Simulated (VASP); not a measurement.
Ti24H2O47 (a cell with a defect): single point with PBEsol

The system is Ti24H2O47 (a cell with a defect).

```xyz
73
Lattice="9.1828 0.0000 0.0000 0.0000 9.1828 0.0000 0.0000 0.0000 8.8166" Properties=species:S:1:pos:R:3 pbc="T T T"
Ti    9.1230    0.0860    0.0086
Ti    0.0467    9.0879    2.9093
Ti    0.1240    9.1596    5.9242
Ti    0.0142    4.5884    0.0026
Ti    0.0012    4.6139    2.9427
Ti    0.0164    4.6248    5.8787
Ti    4.6222    0.0118    0.0165
Ti    4.5834    0.0139    2.9567
Ti    4.5965    0.0236    5.8937
Ti    4.7150    4.4905    0.0106
Ti    4.4233    4.7672    2.7757
Ti    4.4452    4.7855    6.0620
Ti    2.2794    2.2782    1.4819
Ti    2.2941    2.3267    4.4068
Ti    2.3450    2.3414    7.3624
Ti    2.2553    6.9387    1.4603
Ti    2.3252    6.8845    4.4193
Ti    2.2723    6.9538    7.3792
Ti    6.8902    2.3057    1.4961
Ti    7.1152    2.0953    4.4176
Ti    6.9059    2.3185    7.3376
Ti    6.8667    6.8646    1.4736
Ti    6.8839    6.9184    4.4307
Ti    6.9309    6.9259    7.3568
O     1.4159    1.4122    8.8091
O     1.4409    1.3898    2.9514
O     1.4445    1.3885    5.9004
O     1.3821    6.0249    0.0106
O     1.4292    5.9886    2.9415
O     1.4347    5.9853    5.8908
O     5.9877    1.4436    0.0063
O     5.9895    1.4437    2.9961
O     5.9912    1.4459    5.8443
O     6.0293    5.9654    0.0058
O     5.9878    5.9448    2.9739
O     5.9892    5.9618    5.8651
O     3.2468    3.1805    0.0138
O     3.2478    3.2212    2.9707
O     3.2665    3.2222    5.8635
O     3.1861    7.8272    0.0100
O     3.2238    7.7757    2.9468
O     3.2209    7.7811    5.8953
O     7.7674    3.2219    0.0134
O     7.7653    3.2175    2.9916
O     7.7666    3.2202    5.8408
O     7.7980    7.7937    0.0275
O     7.8209    7.7665    2.9373
O     7.8219    7.7678    5.8849
O     0.9164    3.6870    1.4802
O     0.9178    3.6845    4.4226
O     0.9253    3.6967    7.3547
O     0.9237    8.3164    1.4534
O     0.9492    8.2598    4.4172
O     0.8941    8.2863    7.3841
O     5.4787    3.7082    1.5556
O     5.5053    3.7341    7.2829
O     5.5138    8.2860    1.4828
O     5.5253    8.2926    4.4147
O     5.5234    8.2935    7.3557
O     3.7214    0.9052    1.4839
O     3.7097    0.8931    4.4224
O     3.7231    0.9046    7.3516
O     3.6667    5.5307    1.3671
O     3.7546    5.4522    4.4199
O     3.6817    5.5451    7.4689
O     8.2932    0.9301    1.5126
O     8.3724    0.8429    4.4195
O     8.2781    0.9147    7.3240
O     8.3045    5.4873    1.4857
O     8.3163    5.4983    4.4143
O     8.3042    5.4880    7.3528
H     5.2880    3.3716    4.4182
H     5.8494    3.9319    4.4141
```

| Item | Value |
| --- | --- |
| Program | VASP 6.6.1 |
| Task | single point |
| Functional | PBEsol |
| Potentials or basis | VASP PAW PBE potentials, release 64 (Ti_sv, O, H) |
| Cutoff | 520 eV |
| k mesh | 1 × 1 × 1, shifted |
| Occupations | fermi-dirac, width 0.05 eV |
| Spin | no spin polarisation |

- Pressure: 2.3 GPa
- Largest force: 0.145 eV/Å
- Band gap on the k mesh: 0.01 eV

Forces in eV/Å, atoms in the order of the input:
```
Ti  -0.051  0.057  0.013
Ti   0.066 -0.017  0.077
Ti   0.024 -0.057 -0.050
Ti  -0.026 -0.017  0.014
Ti   0.028  0.005 -0.001
Ti   0.008 -0.001  0.022
Ti   0.011  0.025 -0.004
Ti   0.015 -0.030 -0.024
Ti  -0.016 -0.026 -0.008
Ti   0.072 -0.064  0.008
Ti   0.001 -0.027  0.119
Ti   0.027  0.005 -0.121
Ti   0.073  0.008 -0.043
Ti   0.060 -0.023  0.011
Ti   0.006 -0.072 -0.020
Ti  -0.007  0.037  0.052
Ti  -0.025  0.023  0.004
Ti  -0.046  0.014 -0.044
Ti  -0.081  0.077 -0.077
Ti  -0.069  0.060  0.002
Ti  -0.082  0.083  0.075
Ti   0.062 -0.003  0.026
Ti   0.034 -0.059 -0.012
Ti  -0.002 -0.059  0.021
O   -0.071 -0.059  0.055
O   -0.107 -0.044  0.013
O   -0.086 -0.006 -0.036
O   -0.006 -0.056 -0.001
O    0.005 -0.076  0.023
O    0.005 -0.050  0.027
O   -0.020 -0.111  0.013
O   -0.009 -0.033  0.004
O   -0.017 -0.007 -0.017
O   -0.092 -0.038 -0.008
O   -0.056 -0.035 -0.001
O   -0.014 -0.025 -0.006
O    0.026  0.083  0.014
O    0.029  0.018  0.009
O    0.034  0.047  0.002
O    0.052  0.013 -0.001
O    0.058 -0.011 -0.026
O    0.074 -0.009 -0.024
O    0.106  0.021 -0.013
O    0.010  0.028  0.016
O    0.035  0.010 -0.002
O    0.060  0.067 -0.054
O    0.012  0.087  0.029
O    0.043  0.114 -0.007
O    0.035 -0.033  0.010
O    0.009 -0.013 -0.017
O    0.022 -0.047 -0.023
O   -0.071 -0.002 -0.126
O   -0.057  0.064  0.002
O    0.007  0.067  0.123
O    0.017  0.078  0.065
O   -0.088 -0.037 -0.070
O    0.042 -0.025  0.023
O    0.016 -0.005  0.015
O    0.035 -0.036 -0.010
O   -0.067  0.048  0.008
O   -0.056  0.059 -0.009
O   -0.039  0.066  0.001
O    0.036  0.021 -0.120
O    0.027 -0.009 -0.018
O   -0.026 -0.049  0.125
O    0.033 -0.082  0.002
O    0.050 -0.068 -0.010
O    0.096 -0.028 -0.013
O   -0.061  0.035 -0.002
O   -0.056  0.060  0.009
O   -0.043  0.062 -0.013
H   -0.014 -0.006  0.006
H    0.000  0.013 -0.006
```

Stress tensor (GPa, compression positive):
```
 1.95 -2.13  0.02
-2.13  1.97  0.01
 0.02  0.01  3.02
```

Levels at points of the mesh, in eV from the valence-band top:
| k point | band 284 | band 285 | band 286 | band 287 | band 288 | band 289 |
| --- | --- | --- | --- | --- | --- | --- |
| (0.25, 0.25, 0.25) | -2.59 | -2.30 | -0.02 | 0.02 | 0.08 | 0.12 |

Wall time 56 min on 1 thread of Oxide Virtual Turin-like Processor, on a shared host, peak memory 1 GiB.

Caveat: the smearing spreads over this small gap; the PAW data sets were made with another functional, which shifts forces and pressure a little.
